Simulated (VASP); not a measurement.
Write the native input for VASP 6.6.1 that does the following.

```yaml
Task: single point
Functional: PBE
Dispersion: D3(BJ)
Potentials_or_basis: VASP PAW PBE potentials, release 64 (Al, P)
Cutoff: 400 eV
k_mesh: 9 × 9 × 1
Occupations: gaussian, width 0.05 eV
Spin: no spin polarisation
Dipole_correction: yes
Further_INCAR_settings: ALGO = Normal; EDIFF = 1e-06; NBANDS = 16; NELMDL = -8
```

The structure of AlP lies in POSCAR:

```
AlP
1.0
    3.9263063743      0.0000000000      0.0000000000
   -1.9631531871      3.4002810632      0.0000000000
    0.0000000000      0.0000000000     17.5175104706
Al P
2 2
Direct
    0.3333333333      0.6666666667      0.2573856167
    0.5000000000      1.3333333333      0.4862283647
    0.6666666667      0.3333333333      0.2568858176
    0.1666666667      1.6666666667      0.4857285657
```

This cell differs from its parent crystal: layers slid over each other.

The input as run:

INCAR

```
SYSTEM = AlP
PREC = Accurate ; ENCUT = 400
EDIFF = 1E-6 ; ISMEAR = 0
SIGMA = 0.05 ; LREAL = .False.
LASPH = .True. ; NELM = 120
ALGO = Normal ; ISIF = 2
LWAVE = .False. ; LCHARG = .False.
LDIPOL = .True. ; IDIPOL = 3
DIPOL = 0.5 0.5 0.372 ; GGA = PE
IVDW = 12 ; NBANDS = 16
GGA_COMPAT = .False. ; NELMDL = -8
```

KPOINTS

```
Automatic mesh
0
Gamma
  9 9 1
  0 0 0
```

Potentials or basis: VASP PAW PBE potentials, release 64 (Al, P).

Command:

```sh
$ cat potpaw_PBE.64/Al/POTCAR potpaw_PBE.64/P/POTCAR > POTCAR
$ mpirun -np 1 vasp_std > vasp.out
```

It gave:

```yaml
Largest_force: 0.183 eV/Å
Band_gap_on_the_k_mesh: 2.00 eV (least direct gap 2.02 eV)
Dispersion_energy_per_atom: -0.171 eV
```

Caveat: the cell differs from its parent crystal (layers slid over each other).

Wall time 3 min on 1 thread of Intel Xeon 8481C (shared host), peak memory 0.33 GiB.
